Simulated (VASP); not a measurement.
# Dy (Pm-3m) in VASP: notebook

The runs below take Dy through single point, electric field gradients, with PBE.

Everything below comes from runs of VASP 6.6.1. Logs are shortened: lines on timing, memory, paths and dates and some standing lists are left out, and cuts for length are marked.

## 1. The cell of the first run

It takes space group Pm-3m (No. 221, cubic). The conventional cell has a = 3.289 Å, b = 3.289 Å, c = 3.289 Å, α = 90.00°, β = 90.00°, γ = 90.00°. Within 4.3 Å of Dy (site symmetry m-3m) lie 6 Dy at 3.29 Å.

This isn't the form of Dy at room conditions, which is hcp.

## 2. Single point, PBE, collinear spin, ferromagnetic start

POSCAR reads:

```
Dy
1.0
    3.2887142115      0.0000000000      0.0000000000
    0.0000000000      3.2887142115      0.0000000000
    0.0000000000      0.0000000000      3.2887142115
Dy
1
Direct
    0.0000000000      0.0000000000      0.0000000000
```

INCAR.step1 reads:

```
PREC     = Accurate       # precision mode
ENCUT    = 520            # plane-wave cutoff, eV
EDIFF    = 1E-6           # SCF threshold, eV
ISMEAR   = -1             # smearing method
SIGMA    = 0.03           # smearing width, eV
LREAL    = False          # projectors in reciprocal space
LASPH    = True           # aspherical terms in the spheres
NELM     = 150            # most SCF steps
ALGO     = Normal         # electronic algorithm
ISIF     = 2              # what is computed and relaxed
LWAVE    = False          # write WAVECAR
LCHARG   = True           # write CHGCAR
ISPIN    = 2              # spin polarisation
MAGMOM   = 5              # initial moments
LMAXMIX  = 6              # l up to which the mixer works
GGA      = PE             # functional
NBANDS   = 20             # bands
```

KPOINTS.step1 reads:

```
regular mesh
0
Gamma
  11 11 11
```

INCAR.step2 reads:

```
PREC     = Accurate       # precision mode
ENCUT    = 520            # plane-wave cutoff, eV
EDIFF    = 1E-6           # SCF threshold, eV
ISMEAR   = -5             # smearing method
SIGMA    = 0.03           # smearing width, eV
LREAL    = False          # projectors in reciprocal space
LASPH    = True           # aspherical terms in the spheres
NELM     = 150            # most SCF steps
ALGO     = Normal         # electronic algorithm
ISIF     = 2              # what is computed and relaxed
LWAVE    = False          # write WAVECAR
LCHARG   = False          # write CHGCAR
ISPIN    = 2              # spin polarisation
MAGMOM   = 5              # initial moments
LORBIT   = 10             # projections on sites
LMAXMIX  = 6              # l up to which the mixer works
GGA      = PE             # functional
NEDOS    = 1001           # points of the DOS
ICHARG   = 11             # starting density
```

KPOINTS.step2 reads:

```
regular mesh
0
Gamma
  17 17 17
```

Potentials or basis: VASP PAW PBE potentials, release 64 (Dy).

Run with:

```sh
$ cat potpaw_PBE.64/Dy/POTCAR > POTCAR
$ cp INCAR.step1 INCAR
$ cp KPOINTS.step1 KPOINTS
$ mpirun -np 1 vasp_std > vasp.out
$ cp INCAR.step2 INCAR
$ cp KPOINTS.step2 KPOINTS
$ mpirun -np 1 vasp_std > vasp.out
```

OUTCAR:

```text
PREC = Accurate
   ENCUT = 520
   EDIFF = 1E-6
   ISMEAR = -5
   LREAL = False
   LASPH = True
   NELM = 150
   ISIF = 2
   ISPIN = 2
   LORBIT = 10
   GGA = PE
   ICHARG = 11

 ion  position               nearest neighbor table
   1  0.000  0.000  0.000-

  LATTYP: Found a simple cubic cell.
 ALAT       =     3.2887142115

  Lattice vectors:

 A1 = (   3.2887142115,   0.0000000000,   0.0000000000)
 A2 = (   0.0000000000,   3.2887142115,   0.0000000000)
 A3 = (   0.0000000000,   0.0000000000,   3.2887142115)

Analysis of symmetry for initial positions (statically):
=====================================================================
 Subroutine PRICEL returns:
 Original cell was already a primitive cell.

 Routine SETGRP: Setting up the symmetry group for a
 simple cubic supercell.

 Subroutine GETGRP returns: Found 48 space group operations
 (whereof 48 operations were pure point group operations)
 out of a pool of 48 trial point group operations.

The static configuration has the point symmetry O_h .

Analysis of symmetry for dynamics (positions and initial velocities):
=====================================================================
 Subroutine PRICEL returns:
 Original cell was already a primitive cell.

 Routine SETGRP: Setting up the symmetry group for a
 simple cubic supercell.

 Subroutine GETGRP returns: Found 48 space group operations
 (whereof 48 operations were pure point group operations)
 out of a pool of 48 trial point group operations.

The dynamic configuration has the point symmetry O_h .

Analysis of structural, dynamic, and magnetic symmetry:
=====================================================================
 Subroutine PRICEL returns:
 Original cell was already a primitive cell.

 Routine SETGRP: Setting up the symmetry group for a
 simple cubic supercell.

 Subroutine GETGRP returns: Found 48 space group operations
 (whereof 48 operations were pure point group operations)
 out of a pool of 48 trial point group operations.

The overall configuration has the point symmetry O_h .

 Subroutine INISYM returns: Found 48 space group operations
 (whereof 48 operations are pure point group operations),
 and found     1 'primitive' translations

----------------------------------------------------------------------------------------

                                     Primitive cell

  volume of cell :      35.5696

[... 96 lines left out ...]
   POTIM  = 0.5000    time-step for ionic-motion
   TEBEG  =    0.0;   TEEND  =   0.0 temperature during run
   PSTRESS=    0.0 pullay stress
   NELECT =      20.0000    total number of electrons
   NUPDOWN=      -1.0000    fix difference up-down
   EMIN   =  10.00;   EMAX   =-10.00  energy-range for DOS
   EFERMI =   0.00;   METHOD = LEGACY
   ISMEAR =    -5;   SIGMA  =   0.03  broadening in eV -4-tet -1-fermi 0-gaus
   EFERMI_NEDOS =   21; number of points for ismear=-14 and -15
   IALGO  =     38    algorithm
   IMIX   =      4    mixing-type and parameters
     AMIX     =   0.40;   BMIX     =  1.00
     AMIX_MAG =   1.60;   BMIX_MAG =  1.00
  volume/ion in A,a.u.               =      35.57       240.04
  Fermi-wavevector in a.u.,A,eV,Ry     =   1.351218  2.553431 24.841375  1.825790
  Thomas-Fermi vector in A             =   2.478658
   LORBIT       =     10    0 simple, 1 ext, 2 COOP (PROOUT), +10 PAW based schemes
   GGA     = PE    functional components
   LHFCALC =     F    Hartree Fock is set to
   AEXX    =    0.0000 exact exchange contribution
   IVDW    =     0    specifies the selected vdW correction
   LEPSILON=     F    determine dielectric tensor
   LRPA    =     F    only Hartree local field effects (RPA)
 spin polarized calculation
 Fermi weights with tetrahedron method with Bloechl corrections
  energy-cutoff  :      520.00
  volume of cell :       35.57
 maximum number of plane-waves:       970

 number of electron      19.9999996 magnetization       4.6211663

 Free energy of the ion-electron system (eV)
  ---------------------------------------------------
  ext. energy  EPLUGINS =         0.00000000
  ---------------------------------------------------
  free energy    TOTEN  =        -7.32393134 eV

  energy without entropy =       -7.32393134  energy(sigma->0) =       -7.32393134

 E-fermi :   2.2056     XC(G=0):  -9.5482

 val. band max:        2.2060940400   @ k =   0.3529   0.3529   0.1176
 cond. band min:       2.1703977958   @ k =   0.4118   0.4118   0.4118
 fundamental gap:     -0.0356962442
 Fermi energy:         2.2056420855

 spin component 1

 k-point     1 :       0.0000    0.0000    0.0000
  band No.  band energies     occupation
      1     -44.9447      1.00000
      2     -20.5104      1.00000
      3     -20.5104      1.00000
      4     -20.5104      1.00000
      5      -2.4758      1.00000
      6      -1.0651      1.00000
[... 459 lines left out ...]
      6      -1.0498      1.00000
[... 9 lines left out ...]
     16       5.4986      0.00000
     17       8.1308      0.00000

 [... further k-points ...]

 spin component 2

 k-point     1 :       0.0000    0.0000    0.0000
  band No.  band energies     occupation
      1     -42.9131      1.00000
      2     -19.0142      1.00000
      3     -19.0142      1.00000
      4     -19.0142      1.00000
      5      -2.2099      1.00000
      6       2.0858      1.00000
[... 459 lines left out ...]
      6       1.9550      1.00000
[... 9 lines left out ...]
     16       5.9945      0.00000
     17       8.8090      0.00000

 [... further k-points ...]
[... 5 lines left out ...]
  --------------------------------------------------------------------------------------
  -------------------------------------------------------------------------------------
  Total       -0.4885935     -0.4885935     -0.4885935      0.0000000      0.0000000     -0.0000000
  in kB      -22.0079636    -22.0079636    -22.0079636      0.0000000      0.0000000     -0.0000000
  external PRESSURE =     -22.0079636 kB  Pullay stress =       0.0000000 kB

 VOLUME and BASIS-vectors are now :
 -----------------------------------------------------------------------------
  energy-cutoff  :      520.00
  volume of cell :       35.57
      direct lattice vectors                 reciprocal lattice vectors
     3.288714211  0.000000000  0.000000000     0.304070204  0.000000000  0.000000000
     0.000000000  3.288714211  0.000000000     0.000000000  0.304070204  0.000000000
     0.000000000  0.000000000  3.288714211     0.000000000  0.000000000  0.304070204

 POSITION                                       TOTAL-FORCE (eV/Angst)
 -----------------------------------------------------------------------------------
      0.00000      0.00000      0.00000         0.000000      0.000000      0.000000
 -----------------------------------------------------------------------------------
    total drift:                               -0.000000      0.000000     -0.000000

  FREE ENERGIE OF THE ION-ELECTRON SYSTEM (eV)
  ---------------------------------------------------
  free  energy   TOTEN  =        -7.3239313358 eV

  energy  without entropy=       -7.3239313358  energy(sigma->0) =       -7.32393134

 total charge

# of ion       s       p       d       f       tot
--------------------------------------------------
    1        2.153   5.805   0.477   9.399  17.835

 magnetization (x)

# of ion       s       p       d       f       tot
--------------------------------------------------
    1        0.022  -0.059   0.079   4.423   4.464
```

Run time: 2.4 min. Hardware: 1 thread of Intel Xeon Platinum 8124M at 3.00GHz (Skylake/Cascade Lake), shared host; peak memory 0.28 GiB.

Results:

- Net moment: 4.62 μB per cell
- Site moments: Dy +4.46 μB
- Valence electrons inside the program's atomic spheres: Dy 17.84

Levels at points of the mesh, in eV from the Fermi level:
Spin up:
| k point | band 10 | band 11 | band 12 | band 13 | band 14 | band 15 |
| --- | --- | --- | --- | --- | --- | --- |
| (0.00, 0.00, 0.00) | -2.51 | -2.51 | -2.51 | -0.50 | -0.50 | 6.07 |
Spin down:
| k point | band 6 | band 7 | band 8 | band 9 | band 10 | band 11 |
| --- | --- | --- | --- | --- | --- | --- |
| (0.00, 0.00, 0.00) | -0.12 | -0.12 | -0.12 | 0.20 | 0.20 | 0.88 |

Caveat: the magnetic or orbital state may not be the lowest; spin-orbit coupling is left out, which moves the levels of the heavy elements; semilocal functionals describe open f shells poorly, which spoils levels, moments and volumes. The state reached can hang on the start; a lower one may exist.

(Continued in part 2 of 2.)
